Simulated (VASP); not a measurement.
# TiO2 (P1) in VASP: notebook

Runs on TiO2. Level: PBE+D3(BJ). Tasks: single point.

Program: VASP 6.6.1. These are calculated values, not measurements. Logs are shortened: lines on timing, memory, paths and dates and some standing lists are left out, and cuts for length are marked.

## 1. The cell of the first run

The typed cell holds 12 atoms: a = 2.972 Å, b = 5.163 Å, c = 10.498 Å, α = 75.01°, β = 85.94°, γ = 73.27°.

## 2. Single point, PBE+D3(BJ) (the part above a cut slid along it)

Contents of INCAR:

```
PREC     = Accurate       # precision mode
ENCUT    = 600            # plane-wave cutoff, eV
EDIFF    = 1E-6           # SCF threshold, eV
ISMEAR   = 0              # smearing method
SIGMA    = 0.05           # smearing width, eV
LREAL    = False          # projectors in reciprocal space
LASPH    = True           # aspherical terms in the spheres
NELM     = 120            # most SCF steps
ALGO     = Normal         # electronic algorithm
ISIF     = 2              # what is computed and relaxed
LWAVE    = False          # write WAVECAR
LCHARG   = False          # write CHGCAR
GGA      = PE             # functional
IVDW     = 12             # dispersion correction
NBANDS   = 60             # bands
GGA_COMPAT= False
```

Contents of KPOINTS:

```
regular mesh
0
Gamma
  9 6 3
```

Contents of POSCAR:

```
TiO2
1.0
    1.4862023626     -2.5741780023      0.0000000000
    1.4862023626     -0.8580593341     -4.8692577686
    9.4126149630      4.5763164487     -0.8115429614
Ti O
4 8
Direct
   -0.1583416667     -0.1583416667      0.9500500000
    0.4666583333     -0.0333416667      0.2000500000
   -0.0750083333     -0.0750083333      0.4500500000
    0.3833250000     -0.1166750000      0.7000500000
    0.8839287469      0.1820657564      0.1001534995
    0.3422620803      0.1403990897      0.3501534995
    0.8005954136      0.0987324231      0.6001534995
    0.2589287469      0.0570657564      0.8501534995
    0.5910545864      0.7929175770      0.0499465005
    0.0493879197      0.7512509103      0.2999465005
    0.5077212531      0.7095842436      0.5499465005
   -0.0339454136      0.6679175770      0.7999465005
```

Potentials or basis: VASP PAW PBE potentials, release 64 (Ti_sv, O).

Started as:

```sh
$ cat potpaw_PBE.64/Ti_sv/POTCAR potpaw_PBE.64/O/POTCAR > POTCAR
$ mpirun -np 1 vasp_std > vasp.out
```

OUTCAR:

```text
PREC = Accurate
   ENCUT = 600
   EDIFF = 1E-6
   ISMEAR = 0
   LREAL = False
   LASPH = True
   NELM = 120
   ISIF = 2
   GGA = PE
   IVDW = 12
 IVDW          = 12

 ion  position               nearest neighbor table
   1  0.842  0.842  0.950-   9 1.26   8 1.97  12 1.97   8 1.97
   2  0.467  0.967  0.200-  10 1.97  10 1.97   5 1.97   9 1.97   5 1.97   6 1.97
   3  0.925  0.925  0.450-   6 1.97   6 1.97  11 1.97  11 1.97  10 1.97   7 1.97
   4  0.383  0.883  0.700-  12 1.97  12 1.97   7 1.97   7 1.97  11 1.97   8 1.97
   5  0.884  0.182  0.100-   2 1.97   2 1.97
   6  0.342  0.140  0.350-   3 1.97   3 1.97   2 1.97
   7  0.801  0.099  0.600-   4 1.97   4 1.97   3 1.97
   8  0.259  0.057  0.850-   1 1.97   1 1.97   4 1.97
   9  0.591  0.793  0.050-   1 1.26   2 1.97
  10  0.049  0.751  0.300-   2 1.97   2 1.97   3 1.97
  11  0.508  0.710  0.550-   3 1.97   3 1.97   4 1.97
  12  0.966  0.668  0.800-   4 1.97   4 1.97   1 1.97

  LATTYP: Found a triclinic cell.
 ALAT       =     2.9724047252
 B/A-ratio  =     4.4516603527
 C/A-ratio  =     1.7369176865
 COS(alpha) =     0.0089579182
 COS(beta)  =     0.2878662610
 COS(gamma) =     0.6177470387

  Lattice vectors:

 A1 = (  -1.4862023626,   2.5741780023,   0.0000000000)
 A2 = ( -12.3850196882,   2.2881582241,  -4.0577148072)
 A3 = (  -1.4862023626,   0.8580593341,   4.8692577686)

Analysis of symmetry for initial positions (statically):
=====================================================================
 Subroutine PRICEL returns:
 Original cell was already a primitive cell.

 Routine SETGRP: Setting up the symmetry group for a
 triclinic supercell.

 Subroutine GETGRP returns: Found  1 space group operations
 (whereof  1 operations were pure point group operations)
 out of a pool of  2 trial point group operations.

The static configuration has the point symmetry C_1 .

Analysis of symmetry for dynamics (positions and initial velocities):
=====================================================================
 Subroutine PRICEL returns:
 Original cell was already a primitive cell.

 Routine SETGRP: Setting up the symmetry group for a
 triclinic supercell.

 Subroutine GETGRP returns: Found  1 space group operations
 (whereof  1 operations were pure point group operations)
 out of a pool of  2 trial point group operations.

[... 127 lines left out ...]
   ISYM   =      2    0-nonsym 1-usesym 2-fastsym
   POTIM  = 0.5000    time-step for ionic-motion
   TEBEG  =    0.0;   TEEND  =   0.0 temperature during run
   PSTRESS=    0.0 pullay stress
   NELECT =      96.0000    total number of electrons
   NUPDOWN=      -1.0000    fix difference up-down
   EMIN   =  10.00;   EMAX   =-10.00  energy-range for DOS
   EFERMI =   0.00;   METHOD = LEGACY
   ISMEAR =     0;   SIGMA  =   0.05  broadening in eV -4-tet -1-fermi 0-gaus
   EFERMI_NEDOS =   21; number of points for ismear=-14 and -15
   IALGO  =     38    algorithm
   IMIX   =      4    mixing-type and parameters
     AMIX     =   0.40;   BMIX     =  1.00
     AMIX_MAG =   1.60;   BMIX_MAG =  1.00
  volume/ion in A,a.u.               =      12.42        83.81
  Fermi-wavevector in a.u.,A,eV,Ry     =   1.413868  2.671823 27.198349  1.999022
  Thomas-Fermi vector in A             =   2.535469
   LORBIT       =      0    0 simple, 1 ext, 2 COOP (PROOUT), +10 PAW based schemes
   GGA     = PE    functional components
   LHFCALC =     F    Hartree Fock is set to
   AEXX    =    0.0000 exact exchange contribution
   IVDW    =    12    specifies the selected vdW correction
   LEPSILON=     F    determine dielectric tensor
   LRPA    =     F    only Hartree local field effects (RPA)
 non-spin polarized calculation
 Gauss-broadening in eV      SIGMA  =   0.05
  energy-cutoff  :      600.00
  volume of cell :      149.03
 maximum number of plane-waves:      5003
   NGX = 11   NGY = 21   NGZ = 41

 number of electron      95.9999986 magnetization

 Free energy of the ion-electron system (eV)
  ---------------------------------------------------
  ext. energy  EPLUGINS =         0.00000000
  ---------------------------------------------------
  free energy    TOTEN  =       -95.00503317 eV

  energy without entropy =      -95.00503317  energy(sigma->0) =      -95.00503317

 E-fermi :   3.0299     XC(G=0): -10.0436

 val. band max:        2.7145885154   @ k =  -0.2222  -0.1667   0.3333
 cond. band min:       4.9894967803   @ k =   0.4444   0.1667   0.3333
 fundamental gap:      2.2749082649
 Fermi energy:         3.0298695953

 k-point     1 :       0.0000    0.0000    0.0000
  band No.  band energies     occupation
      1     -54.0874      2.00000
      2     -54.0390      2.00000
      3     -53.9535      2.00000
      4     -53.6960      2.00000
      5     -32.9424      2.00000
      6     -30.5572      2.00000
[... 1501 lines left out ...]
     59       7.4156      0.00000
     60       7.8174      0.00000

 [... further k-points ...]

------------------------ aborting loop because EDIFF is reached ----------------------------------------

 Edisp (eV)   -2.40529

 E8    (eV) :    -0.9386

  FORCE on cell =-STRESS in cart. coord.  units (eV):
  Direction    XX          YY          ZZ          XY          YZ          ZX
  --------------------------------------------------------------------------------------
  -------------------------------------------------------------------------------------
  Total      13.49651    64.09577     1.45705    28.49576     7.96699     1.56405
  in kB     145.09850   689.08159    15.66447   306.35262    85.65158    16.81486
  external pressure =      283.28 kB  Pullay stress =        0.00 kB

 VOLUME and BASIS-vectors are now :
 -----------------------------------------------------------------------------
  energy-cutoff  :      600.00
  volume of cell :      149.03
      direct lattice vectors                 reciprocal lattice vectors
     1.486202363 -2.574178002  0.000000000     0.154196139 -0.299448341  0.099832692
     1.486202363 -0.858059334 -4.869257769    -0.014017831 -0.008093198 -0.208222472
     9.412614963  4.576316449 -0.811542961     0.084106985  0.048559191  0.017114176

 POSITION                                       TOTAL-FORCE (eV/Angst)
 -----------------------------------------------------------------------------------
     11.44420      1.45896     -4.86926       -24.716329    -51.734045     -8.291441
      4.01319     -1.11522     -4.86926         1.657578      0.996326     -3.237794
      6.98560     -1.11522     -4.86926         0.543261      0.308272      0.111421
      8.47180      1.45896     -4.86926         0.616202      0.200969     -0.126137
      2.52699     -1.97328     -0.96780         0.222502      0.527754      1.122637
      4.01319      0.60090     -0.96780        -0.405160     -0.194195      0.044957
      6.98560      0.60090     -0.96780        -0.279646     -0.198368     -0.037803
      8.47180      3.17508     -0.96780         0.254368     -1.686365     -0.352714
      2.52699     -1.97328     -3.90145        22.912682     51.945831      9.580679
      4.01319      0.60090     -3.90145        -0.328829     -0.122894      0.529477
      6.98560      0.60090     -3.90145        -0.292690     -0.153295      0.043727
      9.95800      0.60090     -3.90145        -0.183940      0.110010      0.612990
 -----------------------------------------------------------------------------------
    total drift:                                0.000109      0.001922      0.000206

  FREE ENERGIE OF THE ION-ELECTRON SYSTEM (eV)
  ---------------------------------------------------
  free  energy   TOTEN  =       -97.4103196487 eV

  energy  without entropy=      -97.4103196487  energy(sigma->0) =      -97.41031965
```

OSZICAR:

```text
N       E                     dE             d eps       ncg     rms          rms(c)
DAV:   1     0.163180588680E+04    0.16318E+04   -0.52130E+04  9840   0.204E+03
DAV:   2     0.213949285413E+03   -0.14179E+04   -0.13475E+04  9976   0.614E+02
DAV:   3    -0.991585798242E+02   -0.31311E+03   -0.30195E+03 12720   0.254E+02
[... 11 lines left out ...]
DAV:  15    -0.950050156176E+02   -0.45096E-04   -0.36406E-04 13636   0.116E-01    0.319E-02
DAV:  16    -0.950050278018E+02   -0.12184E-04   -0.61846E-05 14512   0.464E-02    0.111E-02
DAV:  17    -0.950050314404E+02   -0.36387E-05   -0.14290E-05 13868   0.269E-02    0.557E-03
DAV:  18    -0.950050330279E+02   -0.15875E-05   -0.29055E-06  8616   0.148E-02    0.335E-03
DAV:  19    -0.950050331733E+02   -0.14534E-06   -0.85597E-07  6068   0.724E-03
   1 F= -.97410320E+02 E0= -.97410320E+02  d E =-.189035E-20
```

It took 18 min on 1 thread of Intel Xeon Platinum 8259CL at 2.50GHz (Skylake/Cascade Lake), shared host; peak memory 0.72 GiB.

Results:

```yaml
Free_energy: -97.4103 eV
Pressure: 28.3 GPa
Largest_force: 57.931 eV/Å
Band_gap_on_the_k_mesh: 2.27 eV (least direct gap 2.49 eV)
Dispersion_energy_per_atom: -0.200 eV
```

Forces on the atoms (eV/Å):
```
Ti  -24.716 -51.734  -8.291
Ti    1.658   0.996  -3.238
Ti    0.543   0.308   0.111
Ti    0.616   0.201  -0.126
O     0.223   0.528   1.123
O    -0.405  -0.194   0.045
O    -0.280  -0.198  -0.038
O     0.254  -1.686  -0.353
O    22.913  51.946   9.581
O    -0.329  -0.123   0.529
O    -0.293  -0.153   0.044
O    -0.184   0.110   0.613
```

Caveat: the cell differs from its parent crystal (the part above a cut slid along it); atoms lie so close that the PAW spheres overlap strongly, which falsifies energies and pressures; the stress differs along the axes, from 2 to 69 GPa; forces of over 1 eV/Å act on the atoms, so gaps and moduli don't describe the material at rest.

## 3. Single point, PBE+D3(BJ) (the part above a cut slid along it)

Contents of INCAR:

```
SYSTEM = TiO2
PREC = Accurate
ENCUT = 600
EDIFF = 1E-6
ISMEAR = 0
SIGMA = 0.05
LREAL = .FALSE.
LASPH = .TRUE.
NELM = 120
ALGO = Normal
ISIF = 2
LWAVE = .FALSE.
LCHARG = .TRUE.
GGA = PE
IVDW = 12
LELF = .TRUE.
LVHAR = .TRUE.
NBANDS = 60
GGA_COMPAT = .FALSE.
```

Contents of KPOINTS:

```
Automatic mesh
0
G
  9 6 3
  0 0 0
```

Contents of POSCAR:

```
TiO2
1.0
    1.4862023626     -2.5741780023      0.0000000000
    1.4862023626     -0.8580593341     -4.8692577686
   10.8988173256      3.1462175585     -4.0577148072
Ti O
4 8
Direct
   -0.4750250000     -0.7917083333      0.9500500000
    0.3999750000     -0.1667083333      0.2000500000
   -0.2250250000     -0.3750416667      0.4500500000
    0.1499750000     -0.5833750000      0.7000500000
    0.8505442471      0.1152967567      0.1001534995
    0.2255442471     -0.0930365766      0.3501534995
    0.6005442471     -0.3013699099      0.6001534995
   -0.0244557529     -0.5097032433      0.8501534995
    0.5744057529      0.7596199100      0.0499465005
   -0.0505942471      0.5512865766      0.2999465005
    0.3244057529      0.3429532433      0.5499465005
   -0.3005942471      0.1346199100      0.7999465005
```

Potentials or basis: VASP PAW PBE potentials, release 64 (Ti_sv, O).

Started as:

```sh
$ cat potpaw_PBE.64/Ti_sv/POTCAR potpaw_PBE.64/O/POTCAR > POTCAR
$ mpirun -np 1 vasp_std > vasp.out
```

OUTCAR:

```text
SYSTEM = TiO2
   PREC = Accurate
   ENCUT = 600
   EDIFF = 1E-6
   ISMEAR = 0
   LREAL = .FALSE.
   LASPH = .TRUE.
   NELM = 120
   ISIF = 2
   GGA = PE
   IVDW = 12
 IVDW          = 12

 ion  position               nearest neighbor table
   1  0.525  0.208  0.950-   9 1.93   8 1.97   8 1.97  12 1.97   5 2.01   5 2.35   2 2.57
   2  0.400  0.833  0.200-   5 1.97   5 1.97  10 1.97  10 1.97   9 1.97   6 1.97   1 2.57
   3  0.775  0.625  0.450-  11 1.97  11 1.97   6 1.97   6 1.97  10 1.97   7 1.97
   4  0.150  0.417  0.700-  12 1.97  12 1.97   7 1.97   7 1.97  11 1.97   8 1.97
   5  0.851  0.115  0.100-   2 1.97   2 1.97   1 2.01   1 2.35
   6  0.226  0.907  0.350-   3 1.97   3 1.97   2 1.97
   7  0.601  0.699  0.600-   4 1.97   4 1.97   3 1.97
   8  0.976  0.490  0.850-   1 1.97   1 1.97   4 1.97
   9  0.574  0.760  0.050-   1 1.93   2 1.97
  10  0.949  0.551  0.300-   2 1.97   2 1.97   3 1.97
  11  0.324  0.343  0.550-   3 1.97   3 1.97   4 1.97
  12  0.699  0.135  0.800-   4 1.97   4 1.97   1 1.97

  LATTYP: Found a triclinic cell.
 ALAT       =     2.9724047252
 B/A-ratio  =     2.2398399607
 C/A-ratio  =     3.4521204557
 COS(alpha) =     0.0111413575
 COS(beta)  =     0.1206987624
 COS(gamma) =     0.6696907039

  Lattice vectors:

 A1 = (  -1.4862023626,   2.5741780023,   0.0000000000)
 A2 = (  -1.4862023626,   4.2902966705,  -4.8692577686)
 A3 = (  -9.4126149630,  -4.0042768926,  -0.8115429614)

Analysis of symmetry for initial positions (statically):
=====================================================================
 Subroutine PRICEL returns:
 Original cell was already a primitive cell.

 Routine SETGRP: Setting up the symmetry group for a
 triclinic supercell.

 Subroutine GETGRP returns: Found  1 space group operations
 (whereof  1 operations were pure point group operations)
 out of a pool of  2 trial point group operations.

The static configuration has the point symmetry C_1 .

[... 161 lines left out ...]
   LEPSILON=     F    determine dielectric tensor
   LRPA    =     F    only Hartree local field effects (RPA)
 non-spin polarized calculation
 Gauss-broadening in eV      SIGMA  =   0.05
  energy-cutoff  :      600.00
  volume of cell :      149.03
 maximum number of plane-waves:      5009
   NGX = 11   NGY = 21   NGZ = 47

 number of electron      96.0000000 magnetization

 Free energy of the ion-electron system (eV)
  ---------------------------------------------------
  ext. energy  EPLUGINS =         0.00000000
  ---------------------------------------------------
  free energy    TOTEN  =      -104.23459653 eV

  energy without entropy =     -104.23459653  energy(sigma->0) =     -104.23459653

 E-fermi :   3.3043     XC(G=0): -10.1069

 val. band max:        2.9081288502   @ k =  -0.0000   0.5000  -0.0000
 cond. band min:       4.2087807158   @ k =   0.0000   0.3333   0.3333
 fundamental gap:      1.3006518656
 Fermi energy:         3.3042622612

 k-point     1 :       0.0000    0.0000    0.0000
  band No.  band energies     occupation
      1     -54.1879      2.00000
      2     -54.1001      2.00000
      3     -54.0628      2.00000
      4     -53.9400      2.00000
      5     -30.8150      2.00000
      6     -30.5241      2.00000
[... 1501 lines left out ...]
     59       6.5475      0.00000
     60       6.6093      0.00000

 [... further k-points ...]

------------------------ aborting loop because EDIFF is reached ----------------------------------------

 Edisp (eV)   -2.40299

 E8    (eV) :    -0.9369

  FORCE on cell =-STRESS in cart. coord.  units (eV):
  Direction    XX          YY          ZZ          XY          YZ          ZX
  --------------------------------------------------------------------------------------
  -------------------------------------------------------------------------------------
  Total       2.40553     1.61548    -4.79245     1.78957     0.73336     1.63216
  in kB      25.86142    17.36777   -51.52278    19.23936     7.88419    17.54707
  external pressure =       -2.76 kB  Pullay stress =        0.00 kB

 VOLUME and BASIS-vectors are now :
 -----------------------------------------------------------------------------
  energy-cutoff  :      600.00
  volume of cell :      149.03
      direct lattice vectors                 reciprocal lattice vectors
     1.486202363 -2.574178002  0.000000000     0.126160478 -0.315634738  0.094127967
     1.486202363 -0.858059334 -4.869257769    -0.070089154 -0.040465992 -0.219631922
    10.898817326  3.146217559 -4.057714807     0.084106985  0.048559191  0.017114176

 POSITION                                       TOTAL-FORCE (eV/Angst)
 -----------------------------------------------------------------------------------
     11.44420      1.45896     -4.86926        -1.446715     -0.192749      1.361250
      4.01319     -1.11522     -4.86926         0.795568      0.551012      2.801705
      6.98560     -1.11522     -4.86926        -0.180042     -0.107555     -0.115521
      8.47180      1.45896     -4.86926        -0.329937     -0.192551      0.141291
      2.52699     -1.97328     -0.96780        -0.341569     -0.283491     -1.225868
      5.49939     -0.25716     -5.83706         0.220019      0.137145     -0.141963
      8.47180     -0.25716     -5.83706         0.096598      0.046631     -0.116464
     11.44420     -0.25716     -5.83706         0.460827     -0.006504      0.766808
      2.52699     -1.97328     -3.90145         0.605237      0.120916     -2.880806
      5.49939     -1.97328     -3.90145         0.002842      0.027730     -0.125389
      6.98560      0.60090     -3.90145         0.116019      0.064074      0.074467
      9.95800      0.60090     -3.90145         0.001154     -0.164657     -0.539510
 -----------------------------------------------------------------------------------
    total drift:                                0.001085     -0.001145     -0.000117

  FREE ENERGIE OF THE ION-ELECTRON SYSTEM (eV)
  ---------------------------------------------------
  free  energy   TOTEN  =      -106.6375909595 eV

  energy  without entropy=     -106.6375909595  energy(sigma->0) =     -106.63759096
```

OSZICAR:

```text
N       E                     dE             d eps       ncg     rms          rms(c)
DAV:   1     0.160567253044E+04    0.16057E+04   -0.52116E+04  9848   0.204E+03
DAV:   2     0.202122610133E+03   -0.14035E+04   -0.13341E+04 10008   0.612E+02
DAV:   3    -0.110393662451E+03   -0.31252E+03   -0.30125E+03 12828   0.249E+02
[... 11 lines left out ...]
DAV:  15    -0.104234566841E+03   -0.64631E-04   -0.92214E-04 14632   0.226E-01    0.456E-02
DAV:  16    -0.104234586141E+03   -0.19300E-04   -0.33519E-04 16264   0.138E-01    0.274E-02
DAV:  17    -0.104234593862E+03   -0.77208E-05   -0.10353E-04 13428   0.840E-02    0.129E-02
DAV:  18    -0.104234596604E+03   -0.27414E-05   -0.32341E-05 13952   0.394E-02    0.113E-02
DAV:  19    -0.104234596264E+03    0.33945E-06   -0.13435E-05 13740   0.288E-02    0.467E-03
DAV:  20    -0.104234596529E+03   -0.26498E-06   -0.18755E-06  6648   0.108E-02
   1 F= -.10663759E+03 E0= -.10663759E+03  d E =-.983421E-31
```

Wall time 14 min (1 thread of AMD EPYC 9R45 (Zen 5), shared host); peak memory 0.71 GiB.

Results:

| Property | Result |
| --- | --- |
| Free energy | -106.6376 eV |
| Pressure | -0.3 GPa |
| Largest force | 2.964 eV/Å |
| Band gap on the k mesh | 1.30 eV (least direct gap 1.34 eV) |
| Dispersion energy per atom | -0.200 eV |

Forces in eV/Å, atoms in the order of the input:
```
Ti  -1.447 -0.193  1.361
Ti   0.796  0.551  2.802
Ti  -0.180 -0.108 -0.116
Ti  -0.330 -0.193  0.141
O   -0.342 -0.283 -1.226
O    0.220  0.137 -0.142
O    0.097  0.047 -0.116
O    0.461 -0.007  0.767
O    0.605  0.121 -2.881
O    0.003  0.028 -0.125
O    0.116  0.064  0.074
O    0.001 -0.165 -0.540
```

Stress tensor (GPa, compression positive):
```
 2.59  1.92  1.75
 1.92  1.74  0.79
 1.75  0.79 -5.15
```

Caveat: the cell differs from its parent crystal (the part above a cut slid along it); the stress differs along the axes, from -5 to 3 GPa; forces of over 1 eV/Å act on the atoms, so gaps and moduli don't describe the material at rest. A k mesh can miss the band edges.

(Part 1 of 2 ends here.)
